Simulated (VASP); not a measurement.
# MgS (F-43m) in VASP: further runs

Aim: see how the results for MgS move with the level of theory and the settings. Levels: PBEsol, PBE. Tasks: single point.

All numbers are computed with VASP 6.6.1; they aren't measurements. Logs are shortened: lines on timing, memory, paths and dates and some standing lists are left out, and cuts for length are marked.

## 1. The cell of the first run

It takes space group F-43m (No. 216, cubic). The conventional cell has a = 5.662 Å, b = 5.662 Å, c = 5.662 Å, α = 90.00°, β = 90.00°, γ = 90.00°. Within 3.2 Å of Mg (site symmetry -43m) lie 4 S at 2.45 Å. Within 3.2 Å of S (site symmetry -43m) lie 4 Mg at 2.45 Å.

## 2. Single point, PBEsol

Contents of INCAR:

```
ALGO = Normal
EDIFF = 1E-6
ENCUT = 600
GGA = PS
GGA_COMPAT = False
ISIF = 2
ISMEAR = 0
LASPH = True
LCHARG = True
LELF = True
LREAL = False
LVHAR = True
LWAVE = False
NBANDS = 11
NELM = 120
PREC = Accurate
SIGMA = 0.01
```

Contents of KPOINTS:

```
k-points
0
Gamma
  2 2 2
```

Contents of POSCAR:

```
MgS
1.0
    0.0000000000      2.8308768389      2.8308768389
    2.8308768389      0.0000000000      2.8308768389
    2.8308768389      2.8308768389      0.0000000000
Mg S
1 1
Direct
    0.0000000000      0.0000000000      0.0000000000
    0.2500000000      0.2500000000      0.2500000000
```

Potentials or basis: VASP PAW PBE potentials, release 64 (Mg, S).

Started as:

```console
cat potpaw_PBE.64/Mg/POTCAR potpaw_PBE.64/S/POTCAR > POTCAR
mpirun -np 1 vasp_std > vasp.out
```

OUTCAR:

```text
EDIFF = 1E-6
   ENCUT = 600
   GGA = PS
   ISIF = 2
   ISMEAR = 0
   LASPH = True
   LREAL = False
   NELM = 120
   PREC = Accurate

 ion  position               nearest neighbor table
   1  0.000  0.000  0.000-   2 2.45   2 2.45   2 2.45   2 2.45
   2  0.250  0.250  0.250-   1 2.45   1 2.45   1 2.45   1 2.45

  LATTYP: Found a face centered cubic cell.
 ALAT       =     5.6617536778

  Lattice vectors:

 A1 = (   0.0000000000,   2.8308768389,   2.8308768389)
 A2 = (   2.8308768389,   0.0000000000,   2.8308768389)
 A3 = (   2.8308768389,   2.8308768389,   0.0000000000)

Analysis of symmetry for initial positions (statically):
=====================================================================
 Subroutine PRICEL returns:
 Original cell was already a primitive cell.

 Routine SETGRP: Setting up the symmetry group for a
 face centered cubic supercell.

 Subroutine GETGRP returns: Found 24 space group operations
 (whereof 24 operations were pure point group operations)
 out of a pool of 48 trial point group operations.

The static configuration has the point symmetry T_d .

Analysis of symmetry for dynamics (positions and initial velocities):
=====================================================================
 Subroutine PRICEL returns:
 Original cell was already a primitive cell.

 Routine SETGRP: Setting up the symmetry group for a
 face centered cubic supercell.

 Subroutine GETGRP returns: Found 24 space group operations
 (whereof 24 operations were pure point group operations)
 out of a pool of 48 trial point group operations.

The dynamic configuration has the point symmetry T_d .

 Subroutine INISYM returns: Found 24 space group operations
 (whereof 24 operations are pure point group operations),
 and found     1 'primitive' translations

----------------------------------------------------------------------------------------

                                     Primitive cell

  volume of cell :      45.3725

  direct lattice vectors                    reciprocal lattice vectors
     0.000000000  2.830876839  2.830876839    -0.176623721  0.176623721  0.176623721
     2.830876839  0.000000000  2.830876839     0.176623721 -0.176623721  0.176623721
     2.830876839  2.830876839  0.000000000     0.176623721  0.176623721 -0.176623721

  length of vectors
     4.003464419  4.003464419  4.003464419     0.305921258  0.305921258  0.305921258

  position of ions in fractional coordinates (direct lattice)
     0.000000000  0.000000000  0.000000000
     0.250000000  0.250000000  0.250000000

  ion indices of the primitive-cell ions
   primitive index   ion index
                 1           1
                 2           2

----------------------------------------------------------------------------------------

 KPOINTS: k-points

Automatic generation of k-mesh.
 Grid dimensions read from file:
 generate k-points for:    2    2    2

 Generating k-lattice:

  Cartesian coordinates                     Fractional coordinates (reciprocal lattice)
    -0.088311860  0.088311860  0.088311860     0.500000000  0.000000000  0.000000000
     0.088311860 -0.088311860  0.088311860     0.000000000  0.500000000  0.000000000
     0.088311860  0.088311860 -0.088311860     0.000000000  0.000000000  0.500000000

  Length of vectors
     0.152960629  0.152960629  0.152960629

  Shift w.r.t. Gamma in fractional coordinates (k-lattice)
     0.000000000  0.000000000  0.000000000

 Subroutine IBZKPT returns following result:
 ===========================================

 Found      3 irreducible k-points:

 Following reciprocal coordinates:
            Coordinates               Weight
  0.000000  0.000000  0.000000      1.000000
  0.500000  0.000000  0.000000      4.000000
  0.500000  0.500000  0.000000      3.000000
   k-points           NKPTS =      3   k-points in BZ     NKDIM =      3   number of bands    NBANDS=     11
   number of dos      NEDOS =    301   number of ions     NIONS =      2
   total plane-waves  NPLWV =  32768
   dimension x,y,z NGX =    32 NGY =   32 NGZ =   32
   dimension x,y,z NGXF=    64 NGYF=   64 NGZF=   64
   ions per type =               1   1
   NGX,Y,Z   is equivalent  to a cutoff of  13.29, 13.29, 13.29 a.u.
   NGXF,Y,Z  is equivalent  to a cutoff of  26.58, 26.58, 26.58 a.u.
 SYSTEM =  unknown system
   PREC   = accura    normal or accurate (medium, high low for compatibility)
   ISTART =      0    job   : 0-new  1-cont  2-samecut
   ICHARG =      2    charge: 1-file 2-atom 10-const
   ISPIN  =      1    spin polarized calculation?
   LNONCOLLINEAR =      F non collinear calculations
   LSORBIT =      F    spin-orbit coupling
   LASPH  =      T    aspherical Exc in radial PAW
   ENCUT  =  600.0 eV  44.10 Ry    6.64 a.u.   8.00  8.00  8.00*2*pi/ulx,y,z
   NELM   =    120;   NELMIN=  2; NELMDL= -5     # of ELM steps
   EDIFF  = 0.1E-05   stopping-criterion for ELM
   LREAL  =      F    real-space projection
   EDIFFG = 0.1E-04   stopping-criterion for IOM
   NSW    =      0    number of steps for IOM
   IBRION =     -1    ionic relax: 0-MD 1-quasi-New 2-CG
   NFREE  =      0    steps in history (QN), initial steepest desc. (CG)
   ISIF   =      2    stress and relaxation
   ISYM   =      2    0-nonsym 1-usesym 2-fastsym
   POTIM  = 0.5000    time-step for ionic-motion
   TEBEG  =    0.0;   TEEND  =   0.0 temperature during run
   PSTRESS=    0.0 pullay stress
   NELECT =       8.0000    total number of electrons
   NUPDOWN=      -1.0000    fix difference up-down
   EMIN   =  10.00;   EMAX   =-10.00  energy-range for DOS
   EFERMI =   0.00;   METHOD = LEGACY
   ISMEAR =     0;   SIGMA  =   0.01  broadening in eV -4-tet -1-fermi 0-gaus
   EFERMI_NEDOS =   21; number of points for ismear=-14 and -15
   IALGO  =     38    algorithm
   IMIX   =      4    mixing-type and parameters
     AMIX     =   0.40;   BMIX     =  1.00
     AMIX_MAG =   1.60;   BMIX_MAG =  1.00
  volume/ion in A,a.u.               =      22.69       153.09
  Fermi-wavevector in a.u.,A,eV,Ry     =   0.917995  1.734760 11.465842  0.842716
  Thomas-Fermi vector in A             =   2.043027
   LORBIT       =      0    0 simple, 1 ext, 2 COOP (PROOUT), +10 PAW based schemes
   GGA     = PS    functional components
   LHFCALC =     F    Hartree Fock is set to
   AEXX    =    0.0000 exact exchange contribution
   IVDW    =     0    specifies the selected vdW correction
   LEPSILON=     F    determine dielectric tensor
   LRPA    =     F    only Hartree local field effects (RPA)
 non-spin polarized calculation
 Gauss-broadening in eV      SIGMA  =   0.01
  energy-cutoff  :      600.00
  volume of cell :       45.37
 maximum number of plane-waves:      1524
 NGX is ok and might be reduce to    32
   NGX = 15   NGY = 15   NGZ = 15

 number of electron       8.0000000 magnetization

 Free energy of the ion-electron system (eV)
  ---------------------------------------------------
  ext. energy  EPLUGINS =         0.00000000
  ---------------------------------------------------
  free energy    TOTEN  =        -8.15861968 eV

  energy without entropy =       -8.15861968  energy(sigma->0) =       -8.15861968

 E-fermi :   1.3961     XC(G=0):  -8.4542

 val. band max:        1.3031572444   @ k =   0.0000   0.0000   0.0000
 cond. band min:       4.4862369072   @ k =   0.0000   0.0000   0.0000
 fundamental gap:      3.1830796629
 Fermi energy:         1.3961172884

 k-point     1 :       0.0000    0.0000    0.0000
  band No.  band energies     occupation
      1      -9.9483      2.00000
      2       1.3032      2.00000
      3       1.3032      2.00000
      4       1.3032      2.00000
      5       4.4862      0.00000
      6       8.9833      0.00000
      7       8.9833      0.00000
      8       8.9833      0.00000
      9      11.9148      0.00000
     10      11.9148      0.00000
     11      14.6696      0.00000

 k-point     2 :       0.5000    0.0000    0.0000
  band No.  band energies     occupation
      1      -9.2242      2.00000
      2      -1.9837      2.00000
      3       0.9601      2.00000
      4       0.9601      2.00000
      5       6.1332      0.00000
      6       8.6481      0.00000
      7       8.6481      0.00000
      8       9.6544      0.00000
      9      13.8775      0.00000
     10      14.3294      0.00000
     11      14.3294      0.00000

 k-point     3 :       0.5000    0.5000    0.0000
  band No.  band energies     occupation
      1      -8.9902      2.00000
      2      -1.6423      2.00000
      3       0.2134      2.00000
      4       0.2134      2.00000
      5       4.8279      0.00000
      6       6.6609      0.00000
      7      12.2989      0.00000
      8      13.3227      0.00000
      9      13.3227      0.00000
     10      15.0802      0.00000
     11      15.0807      0.00000

------------------------ aborting loop because EDIFF is reached ----------------------------------------

  FORCE on cell =-STRESS in cart. coord.  units (eV):
  Direction    XX          YY          ZZ          XY          YZ          ZX
  --------------------------------------------------------------------------------------
  -------------------------------------------------------------------------------------
  Total        0.8188032      0.8188032      0.8188032      0.0000000      0.0000000     -0.0000000
  in kB       28.9132670     28.9132670     28.9132670      0.0000000      0.0000000     -0.0000000
  external PRESSURE =      28.9132670 kB  Pullay stress =       0.0000000 kB

 VOLUME and BASIS-vectors are now :
 -----------------------------------------------------------------------------
  energy-cutoff  :      600.00
  volume of cell :       45.37
      direct lattice vectors                 reciprocal lattice vectors
     0.000000000  2.830876839  2.830876839    -0.176623721  0.176623721  0.176623721
     2.830876839  0.000000000  2.830876839     0.176623721 -0.176623721  0.176623721
     2.830876839  2.830876839  0.000000000     0.176623721  0.176623721 -0.176623721

 POSITION                                       TOTAL-FORCE (eV/Angst)
 -----------------------------------------------------------------------------------
      0.00000      0.00000      0.00000         0.000000      0.000000      0.000000
      1.41544      1.41544      1.41544        -0.000000     -0.000000     -0.000000
 -----------------------------------------------------------------------------------
    total drift:                                0.000000      0.000000      0.000000

  FREE ENERGIE OF THE ION-ELECTRON SYSTEM (eV)
  ---------------------------------------------------
  free  energy   TOTEN  =        -8.1586196775 eV

  energy  without entropy=       -8.1586196775  energy(sigma->0) =       -8.15861968
```

Run time: 12 s. Hardware: 1 thread of Intel Xeon 8259CL, shared host; peak memory 0.17 GiB.

What came out:

```
Free energy            : -8.1586 eV
Pressure               : 2.9 GPa
Band gap on the k mesh : 3.18 eV, direct
```

Levels at points of the mesh, in eV from the valence-band top:
```
           k point  band 1  band 2  band 3  band 4  band 5  band 6  band 7  band 8  band 9
(0.00, 0.00, 0.00)  -11.25    0.00    0.00    0.00    3.18    7.68    7.68    7.68   10.61
(0.50, 0.00, 0.00)  -10.53   -3.29   -0.34   -0.34    4.83    7.34    7.34    8.35   12.57
(0.50, 0.50, 0.00)  -10.29   -2.95   -1.09   -1.09    3.52    5.36   11.00   12.02   12.02
```

Caveat: the k points lie up to 0.96 Å⁻¹ apart; the PAW data sets were made with another functional, which shifts forces and pressure a little.

(Part 1 of 2 ends here.)
